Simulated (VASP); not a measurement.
# Co (Fd-3m) in VASP: single point with PBE

Aim: the single point of Co with PBE.

Program: VASP 6.6.1. These are calculated values, not measurements. Logs are shortened: lines on timing, memory, paths and dates and some standing lists are left out, and cuts for length are marked.

## 1. The cell of the first run

It takes space group Fd-3m (No. 227, cubic). Conventional cell: a = 5.112 Å, b = 5.112 Å, c = 5.112 Å, α = 90.00°, β = 90.00°, γ = 90.00°. Within 2.9 Å of Co (site symmetry -43m) lie 4 Co at 2.21 Å.

This isn't the form of Co at room conditions, which is hcp.

## 2. Single point, PBE, collinear spin, ferromagnetic start (16.70 Å³/atom)

The input, INCAR:

```
PREC = Accurate
ENCUT = 520
EDIFF = 1E-7
ISMEAR = -1
SIGMA = 0.05
LREAL = F
LASPH = T
NELM = 150
ALGO = Normal
ISIF = 2
LWAVE = F
LCHARG = F
ISPIN = 2
MAGMOM = 2 2
LORBIT = 11
LMAXMIX = 4
GGA = PE
NBANDS = 20
```

The input, KPOINTS:

```
Automatic mesh
0
Gamma
  12 12 12
```

The input, POSCAR:

```
Co
1.0
    0.0000000000      2.5561089918      2.5561089918
    2.5561089918      0.0000000000      2.5561089918
    2.5561089918      2.5561089918      0.0000000000
Co
2
Direct
    0.0000000000      0.0000000000      0.0000000000
    0.2500000000      0.2500000000      0.2500000000
```

Potentials or basis: VASP PAW PBE potentials, release 64 (Co).

The run is started by

```bash
cat potpaw_PBE.64/Co/POTCAR > POTCAR
mpirun -np 1 vasp_std > vasp.out
```

OUTCAR:

```text
PREC = Accurate
   ENCUT = 520
   EDIFF = 1E-7
   ISMEAR = -1
   LREAL = F
   LASPH = T
   NELM = 150
   ISIF = 2
   ISPIN = 2
   LORBIT = 11
   GGA = PE

 ion  position               nearest neighbor table
   1  0.000  0.000  0.000-   2 2.21   2 2.21   2 2.21   2 2.21
   2  0.250  0.250  0.250-   1 2.21   1 2.21   1 2.21   1 2.21

  LATTYP: Found a face centered cubic cell.
 ALAT       =     5.1122179836

  Lattice vectors:

 A1 = (   0.0000000000,   2.5561089918,   2.5561089918)
 A2 = (   2.5561089918,   0.0000000000,   2.5561089918)
 A3 = (   2.5561089918,   2.5561089918,   0.0000000000)

Analysis of symmetry for initial positions (statically):
=====================================================================
 Subroutine PRICEL returns:
 Original cell was already a primitive cell.

 Routine SETGRP: Setting up the symmetry group for a
 face centered cubic supercell.

 Subroutine GETGRP returns: Found 48 space group operations
 (whereof 24 operations were pure point group operations)
 out of a pool of 48 trial point group operations.

The static configuration has the point symmetry T_d .
 The point group associated with its full space group is O_h .

Analysis of symmetry for dynamics (positions and initial velocities):
=====================================================================
 Subroutine PRICEL returns:
 Original cell was already a primitive cell.

 Routine SETGRP: Setting up the symmetry group for a
 face centered cubic supercell.

 Subroutine GETGRP returns: Found 48 space group operations
 (whereof 24 operations were pure point group operations)
 out of a pool of 48 trial point group operations.

The dynamic configuration has the point symmetry T_d .
 The point group associated with its full space group is O_h .

Analysis of structural, dynamic, and magnetic symmetry:
=====================================================================
 Subroutine PRICEL returns:
 Original cell was already a primitive cell.

 Routine SETGRP: Setting up the symmetry group for a
 face centered cubic supercell.

 Subroutine GETGRP returns: Found 48 space group operations
 (whereof 24 operations were pure point group operations)
 out of a pool of 48 trial point group operations.

The overall configuration has the point symmetry T_d .
 The point group associated with its full space group is O_h .

 Subroutine INISYM returns: Found 48 space group operations
 (whereof 24 operations are pure point group operations),
 and found     1 'primitive' translations

----------------------------------------------------------------------------------------

                                     Primitive cell

  volume of cell :      33.4017

  direct lattice vectors                    reciprocal lattice vectors
     0.000000000  2.556108992  2.556108992    -0.195609812  0.195609812  0.195609812
     2.556108992  0.000000000  2.556108992     0.195609812 -0.195609812  0.195609812
     2.556108992  2.556108992  0.000000000     0.195609812  0.195609812 -0.195609812

  length of vectors
     3.614884003  3.614884003  3.614884003     0.338806133  0.338806133  0.338806133

  position of ions in fractional coordinates (direct lattice)
     0.000000000  0.000000000  0.000000000
     0.250000000  0.250000000  0.250000000

  ion indices of the primitive-cell ions
   primitive index   ion index
                 1           1
                 2           2

----------------------------------------------------------------------------------------

 KPOINTS: Automatic mesh

Automatic generation of k-mesh.
 Grid dimensions read from file:
 generate k-points for:   12   12   12

 Generating k-lattice:

  Cartesian coordinates                     Fractional coordinates (reciprocal lattice)
    -0.016300818  0.016300818  0.016300818     0.083333333  0.000000000  0.000000000
     0.016300818 -0.016300818  0.016300818     0.000000000  0.083333333  0.000000000
     0.016300818  0.016300818 -0.016300818     0.000000000  0.000000000  0.083333333

  Length of vectors
     0.028233844  0.028233844  0.028233844

  Shift w.r.t. Gamma in fractional coordinates (k-lattice)
     0.000000000  0.000000000  0.000000000

 Subroutine IBZKPT returns following result:
 ===========================================

 Found     72 irreducible k-points:

 Following reciprocal coordinates:
            Coordinates               Weight
  0.000000  0.000000  0.000000      1.000000
  0.083333  0.000000  0.000000      8.000000
  0.166667  0.000000  0.000000      8.000000
  0.250000  0.000000  0.000000      8.000000
  0.333333  0.000000  0.000000      8.000000
  0.416667  0.000000  0.000000      8.000000
[... 16 lines left out ...]
  0.500000  0.166667  0.000000     24.000000
 -0.416667  0.166667  0.000000     24.000000
 [... further k-points ...]
   k-points           NKPTS =     72   k-points in BZ     NKDIM =     72   number of bands    NBANDS=     20
   number of dos      NEDOS =    301   number of ions     NIONS =      2
   total plane-waves  NPLWV =  21952
   dimension x,y,z NGX =    28 NGY =   28 NGZ =   28
   dimension x,y,z NGXF=    56 NGYF=   56 NGZF=   56
   ions per type =               2
   NGX,Y,Z   is equivalent  to a cutoff of  12.88, 12.88, 12.88 a.u.
   NGXF,Y,Z  is equivalent  to a cutoff of  25.75, 25.75, 25.75 a.u.
 SYSTEM =  unknown system
   PREC   = accura    normal or accurate (medium, high low for compatibility)
   ISTART =      0    job   : 0-new  1-cont  2-samecut
   ICHARG =      2    charge: 1-file 2-atom 10-const
   ISPIN  =      2    spin polarized calculation?
   LNONCOLLINEAR =      F non collinear calculations
   LSORBIT =      F    spin-orbit coupling
   LASPH  =      T    aspherical Exc in radial PAW
   ENCUT  =  520.0 eV  38.22 Ry    6.18 a.u.   6.72  6.72  6.72*2*pi/ulx,y,z
   NELM   =    150;   NELMIN=  2; NELMDL= -5     # of ELM steps
   EDIFF  = 0.1E-06   stopping-criterion for ELM
   LREAL  =      F    real-space projection
   EDIFFG = 0.1E-05   stopping-criterion for IOM
   NSW    =      0    number of steps for IOM
   IBRION =     -1    ionic relax: 0-MD 1-quasi-New 2-CG
   NFREE  =      0    steps in history (QN), initial steepest desc. (CG)
   ISIF   =      2    stress and relaxation
   ISYM   =      2    0-nonsym 1-usesym 2-fastsym
   POTIM  = 0.5000    time-step for ionic-motion
   TEBEG  =    0.0;   TEEND  =   0.0 temperature during run
   PSTRESS=    0.0 pullay stress
   NELECT =      18.0000    total number of electrons
   NUPDOWN=      -1.0000    fix difference up-down
   EMIN   =  10.00;   EMAX   =-10.00  energy-range for DOS
   EFERMI =   0.00;   METHOD = LEGACY
   ISMEAR =    -1;   SIGMA  =   0.05  broadening in eV -4-tet -1-fermi 0-gaus
   EFERMI_NEDOS =   21; number of points for ismear=-14 and -15
   IALGO  =     38    algorithm
   IMIX   =      4    mixing-type and parameters
     AMIX     =   0.40;   BMIX     =  1.00
     AMIX_MAG =   1.60;   BMIX_MAG =  1.00
  volume/ion in A,a.u.               =      16.70       112.70
  Fermi-wavevector in a.u.,A,eV,Ry     =   1.332221  2.517533 24.147797  1.774813
  Thomas-Fermi vector in A             =   2.461172
   LORBIT       =     11    0 simple, 1 ext, 2 COOP (PROOUT), +10 PAW based schemes
   GGA     = PE    functional components
   LHFCALC =     F    Hartree Fock is set to
   AEXX    =    0.0000 exact exchange contribution
   IVDW    =     0    specifies the selected vdW correction
   LEPSILON=     F    determine dielectric tensor
   LRPA    =     F    only Hartree local field effects (RPA)
 spin polarized calculation
  energy-cutoff  :      520.00
  volume of cell :       33.40
 maximum number of plane-waves:       934
   NGX = 13   NGY = 13   NGZ = 13

 number of electron      17.9999989 magnetization       3.4579148

 Free energy of the ion-electron system (eV)
  ---------------------------------------------------
  ext. energy  EPLUGINS =         0.00000000
  ---------------------------------------------------
  free energy    TOTEN  =       -11.51296862 eV

  energy without entropy =      -11.49681634  energy(sigma->0) =      -11.50489248

 E-fermi :   5.1097     XC(G=0): -10.7509

 val. band max:        5.1070129584   @ k =  -0.4167   0.4167   0.0833
 cond. band min:       5.1110277765   @ k =  -0.2500   0.0833   0.0000
 fundamental gap:      0.0040148181
 Fermi energy:         5.1096738534

 spin component 1

 k-point     1 :       0.0000    0.0000    0.0000
  band No.  band energies     occupation
      1      -1.2452      1.00000
      2       1.7932      1.00000
      3       1.7932      1.00000
      4       2.0009      1.00000
      5       2.0009      1.00000
      6       2.0009      1.00000
[... 12 lines left out ...]
     19      19.9954      0.00000
     20      21.9556      0.00000
[... 507 lines left out ...]
 k-point    24 :      -0.4167    0.1667    0.0000
  band No.  band energies     occupation
      1       1.4799      1.00000
      2       1.7680      1.00000
      3       1.7821      1.00000
      4       1.9485      1.00000
      5       2.3133      1.00000
      6       2.3689      1.00000
[... 12 lines left out ...]
     19      24.0498      0.00000
     20      24.4040      0.00000

 [... further k-points ...]

 spin component 2

 k-point     1 :       0.0000    0.0000    0.0000
  band No.  band energies     occupation
      1      -1.1483      1.00000
      2       3.4478      1.00000
      3       3.4478      1.00000
      4       3.4478      1.00000
      5       3.4837      1.00000
      6       3.4837      1.00000
[... 12 lines left out ...]
     19      19.9514      0.00000
     20      21.9612      0.00000
[... 507 lines left out ...]
 k-point    24 :      -0.4167    0.1667    0.0000
  band No.  band energies     occupation
      1       2.2586      1.00000
      2       2.9519      1.00000
      3       3.3287      1.00000
      4       3.4234      1.00000
      5       3.7558      1.00000
      6       3.9943      1.00000
[... 12 lines left out ...]
     19      24.3153      0.00000
     20      24.6318      0.00000

 [... further k-points ...]

------------------------ aborting loop because EDIFF is reached ----------------------------------------

  FORCE on cell =-STRESS in cart. coord.  units (eV):
  Direction    XX          YY          ZZ          XY          YZ          ZX
  --------------------------------------------------------------------------------------
  -------------------------------------------------------------------------------------
  Total       -0.5119843     -0.5119843     -0.5119843     -0.0000000     -0.0000000     -0.0000000
  in kB      -24.5583474    -24.5583474    -24.5583474     -0.0000000     -0.0000000     -0.0000000
  external PRESSURE =     -24.5583474 kB  Pullay stress =       0.0000000 kB

 VOLUME and BASIS-vectors are now :
 -----------------------------------------------------------------------------
  energy-cutoff  :      520.00
  volume of cell :       33.40
      direct lattice vectors                 reciprocal lattice vectors
     0.000000000  2.556108992  2.556108992    -0.195609812  0.195609812  0.195609812
     2.556108992  0.000000000  2.556108992     0.195609812 -0.195609812  0.195609812
     2.556108992  2.556108992  0.000000000     0.195609812  0.195609812 -0.195609812

 POSITION                                       TOTAL-FORCE (eV/Angst)
 -----------------------------------------------------------------------------------
      0.00000      0.00000      0.00000         0.000000      0.000000      0.000000
      1.27805      1.27805      1.27805        -0.000000     -0.000000     -0.000000
 -----------------------------------------------------------------------------------
    total drift:                                0.000000      0.000000      0.000000

  FREE ENERGIE OF THE ION-ELECTRON SYSTEM (eV)
  ---------------------------------------------------
  free  energy   TOTEN  =       -11.5129686169 eV

  energy  without entropy=      -11.4968163384  energy(sigma->0) =      -11.50489248

 total charge

# of ion       s       p       d       tot
------------------------------------------
    1        0.526   0.336   7.302   8.164
    2        0.526   0.336   7.302   8.164
--------------------------------------------------
tot          1.051   0.673  14.604  16.328

 magnetization (x)

# of ion       s       p       d       tot
------------------------------------------
    1       -0.029  -0.014   1.769   1.726
    2       -0.029  -0.014   1.769   1.726
--------------------------------------------------
tot         -0.058  -0.028   3.537   3.451
```

Run time: 45 s. Hardware: 1 thread of Intel Xeon 6975P-C (Granite Rapids), shared host; peak memory 0.21 GiB.

Results:

```
Free energy                                           : -11.5130 eV
Pressure                                              : -2.5 GPa
Net moment                                            : 3.46 μB per cell
Site moments                                          : Co +1.73 μB
Valence electrons inside the program's atomic spheres : Co 8.16
```
